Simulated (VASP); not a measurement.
**CmPd3: single point with PBE**

Crystal: CmPd3.

```
Pd Cm
1.0
     4.14700    0.00000    0.00000
     0.00000    4.14700    0.00000
     0.00000    0.00000    4.14700
Pd Cm
3 1
Direct
  0.00000 0.50000 0.50000
  0.50000 0.00000 0.50000
  0.50000 0.50000 0.00000
  0.00000 0.00000 0.00000
```

| Quantity | Value |
| --- | --- |
| Program | VASP 6.6.1 |
| Task | single point |
| Functional | PBE |
| Potentials or basis | VASP PAW PBE potentials, release 64 (Pd, Cm) |
| Cutoff | 500 eV |
| k mesh | 7 × 7 × 7 |
| Occupations | fermi-dirac, width 0.05 eV |
| Spin | collinear spin |
| Starting moments | [0.05, 0.05, 0.05, 7.31] μB |

```
Pressure                                              : -0.5 GPa
Net moment                                            : -1.25 μB per cell
Site moments                                          : Pd -0.02, -0.06, -0.05; Cm -1.08 μB
Valence electrons inside the program's atomic spheres : Pd 9.43; Cm 16.42
```

Levels at points of the mesh, in eV from the Fermi level:
Spin up:
| k point | band 19 | band 20 | band 21 | band 22 | band 23 | band 24 | band 25 | band 26 | band 27 | band 28 |
| --- | --- | --- | --- | --- | --- | --- | --- | --- | --- | --- |
| (0.00, 0.00, 0.00) | -0.60 | -0.54 | -0.27 | -0.27 | -0.26 | 0.57 | 0.59 | 0.71 | 0.85 | 3.81 |
Spin down:
```
           k point  band 23  band 24  band 25  band 26  band 27  band 28
(0.00, 0.00, 0.00)    -0.27    -0.27     0.25     0.28     0.38     3.69
```

Run time: 16 min on 4 MPI ranks on AMD EPYC 7R13 Processor (Zen 3), with other jobs on the host, peak memory 0.67 GiB a rank.

Caveat: the magnetic or orbital state may not be the lowest; spin-orbit coupling is left out, which moves the levels of the heavy elements.
